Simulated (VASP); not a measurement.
# CoPdO2 (R-3m) in VASP: further runs, part 2 of 2

VASP 6.6.1. Earlier steps stand in the parts before.

**3. Relaxation of shape and atoms at fixed volume, BLYP+D3(BJ)+U, collinear spin, zero start (10.32 Å³/atom)**

This run uses another cell than the first one, of 10.32 Å³/atom.

Input file INCAR:

```
SYSTEM = CoPdO2
  PREC = Accurate
  ENCUT = 600
  EDIFF = 1E-7
  ISMEAR = 0
  SIGMA = 0.05
  LREAL = .False.
  LASPH = .True.
  NELM = 150
  ALGO = Fast
  ISIF = 4
  LWAVE = .False.
  LCHARG = .False.
  ISPIN = 2
  MAGMOM = 0 0 0 0
  LORBIT = 11
  LMAXMIX = 4
  LDAU = .True.
  LDAUTYPE = 2
  LDAUL = 2 -1 -1
  LDAUU = 3.3 0 0
  LDAUJ = 0 0 0
  LDAUPRINT = 1
  GGA = B5
  ALDAX = 1.0
  AGGAX = 1.0
  AGGAC = 1.0
  ALDAC = 0.0
  IVDW = 12
  VDW_S6 = 1.0
  VDW_S8 = 2.6996
  VDW_A1 = 0.4298
  VDW_A2 = 4.2359
  IBRION = 2
  NSW = 60
  EDIFFG = -0.01
```

Input file KPOINTS:

```
regular mesh
0
Gamma
  10 10 10
  0 0 0
```

Input file POSCAR:

```
CoPdO2
1.0
    1.4187406407      0.8191102910      5.9225164717
   -1.4187406407      0.8191102910      5.9225164717
    0.0000000000     -1.6382205815      5.9225164718
Co Pd O
1 1 2
Direct
    0.5000000000      0.5000000000      0.5000000000
    0.0000000000      0.0000000000      0.0000000000
    0.1120807899      0.1120807899      0.1120807899
    0.8879192101      0.8879192101      0.8879192101
```

Potentials or basis: VASP PAW PBE potentials, release 64 (Co, Pd, O).

Command:

```
$ cat potpaw_PBE.64/Co/POTCAR potpaw_PBE.64/Pd/POTCAR potpaw_PBE.64/O/POTCAR > POTCAR
$ mpirun -np 1 vasp_std > vasp.out
```

OUTCAR:

```text
SYSTEM = CoPdO2
   PREC = Accurate
   ENCUT = 600
   EDIFF = 1E-7
   ISMEAR = 0
   LREAL = .False.
   LASPH = .True.
   NELM = 150
   ISIF = 4
   ISPIN = 2
   LORBIT = 11
   GGA = B5
   IVDW = 12
   IBRION = 2
   NSW = 60
   EDIFFG = -0.01
 IVDW          = 12

 ion  position               nearest neighbor table
   1  0.500  0.500  0.500-   3 1.90   3 1.90   4 1.90   4 1.90   3 1.90   4 1.90
   2  0.000  0.000  0.000-   3 1.99   4 1.99
   3  0.112  0.112  0.112-   1 1.90   1 1.90   1 1.90   2 1.99
   4  0.888  0.888  0.888-   1 1.90   1 1.90   1 1.90   2 1.99

  LATTYP: Found a trigonal (rhomboedric) cell.
 ALAT       =     6.1449139971
 COS(alpha) =     0.8933884158

  Lattice vectors:

 A1 = (   1.4187406407,   0.8191102910,   5.9225164717)
[... 408 lines left out ...]
  ---------------------------------------------------
  ext. energy  EPLUGINS =         0.00000000
  ---------------------------------------------------
  free energy    TOTEN  =       -21.67793445 eV

  energy without entropy =      -21.67468465  energy(sigma->0) =      -21.67630955

 E-fermi :   8.0965     XC(G=0): -11.8752

 val. band max:        8.0914009623   @ k =  -0.2000   0.2000   0.2000
 cond. band min:       8.1010757200   @ k =  -0.4000   0.3000   0.2000
 fundamental gap:      0.0096747577
 Fermi energy:         8.0964709053

 spin component 1

 k-point     1 :       0.0000    0.0000    0.0000
  band No.  band energies     occupation
      1     -12.5066      1.00000
      2     -10.6984      1.00000
      3      -0.4328      1.00000
      4       2.2743      1.00000
      5       2.2743      1.00000
      6       3.0401      1.00000
[... 1086 lines left out ...]
  FREE ENERGIE OF THE ION-ELECTRON SYSTEM (eV)
  ---------------------------------------------------
  free  energy   TOTEN  =       -24.1872110625 eV

  energy  without entropy=      -24.1839612645  energy(sigma->0) =      -24.18558616

 reached required accuracy - stopping structural energy minimisation

 total charge

# of ion       s       p       d       tot
------------------------------------------
    1        0.420   0.649   7.351   8.420
    2        0.466   0.460   8.474   9.400
    3        1.548   3.481   0.000   5.028
    4        1.548   3.481   0.000   5.028
--------------------------------------------------
tot          3.981   8.070  15.826  27.877

 magnetization (x)

# of ion       s       p       d       tot
------------------------------------------
    1        0.000   0.000  -0.000   0.000
    2       -0.000   0.000   0.000   0.000
    3        0.000  -0.000   0.000  -0.000
    4        0.000  -0.000   0.000  -0.000
--------------------------------------------------
tot          0.000  -0.000   0.000   0.000
```

CONTCAR:

```text
CoPdO2
   1.00000000000000
     1.4152041761999410    0.8170685122689442    5.9521530981670354
    -1.4152041761999410    0.8170685122689442    5.9521530981670354
    -0.0000000000000000   -1.6341370240391981    5.9521530982675417
  Co              Pd              O
     1     1     2
Direct
     0.5000000000000000    0.5000000000000000    0.5000000000000000
     0.0000000000000000    0.0000000000000000    0.0000000000000000
     0.1118794119000775    0.1118794119000775    0.1118794119000774
     0.8881205880999224    0.8881205880999224    0.8881205880999227

  0.00000000E+00  0.00000000E+00  0.00000000E+00
  0.00000000E+00  0.00000000E+00  0.00000000E+00
  0.00000000E+00  0.00000000E+00  0.00000000E+00
  0.00000000E+00  0.00000000E+00  0.00000000E+00
```

Wall time 72 min (1 thread of Oxide Virtual Turin-like, shared host); peak memory 0.57 GiB.

What came out:

- Free energy: -24.1872 eV
- Energy gained by relaxing: 0.4 meV/atom
- Ionic steps: 5
- Pressure after relaxing: 3.4 GPa
- Net moment: 0.00 μB per cell
- Valence electrons inside the program's atomic spheres: Co 8.42; Pd 9.40; O 5.03
- Dispersion energy per atom: -0.627 eV

The path:
```csv
step,energy change (eV),largest force (eV/Å),pressure (GPa),volume (Å³)
1,0.0000,0.0187,3.90,41.30
2,-0.0015,0.0881,3.44,41.30
3,-0.0016,0.0761,3.51,41.30
4,-0.0018,0.0209,3.36,41.30
5,-0.0018,0.0005,3.41,41.30
```

Final structure:
```yaml
crystal:
  lattice:
    - [1.41520, 0.81707, 5.95215]
    - [-1.41520, 0.81707, 5.95215]
    - [0.00000, -1.63414, 5.95215]
  atoms:
    - { symbol: Co, position: [0.50000, 0.50000, 0.50000] }
    - { symbol: Pd, position: [0.00000, 0.00000, 0.00000] }
    - { symbol: O, position: [0.11188, 0.11188, 0.11188] }
    - { symbol: O, position: [0.88812, 0.88812, 0.88812] }
```

Eigenvalues of the final occupation matrices:
```tsv
site	spin	trace	eigenvalues
site 1 d	1	3.69	0.39 0.39 0.97 0.97 0.97
site 1 d	2	3.69	0.39 0.39 0.97 0.97 0.97
```

Caveat: no moment was typed at the start, so none could form; the PAW data sets were made with another functional, which shifts forces and pressure a little.
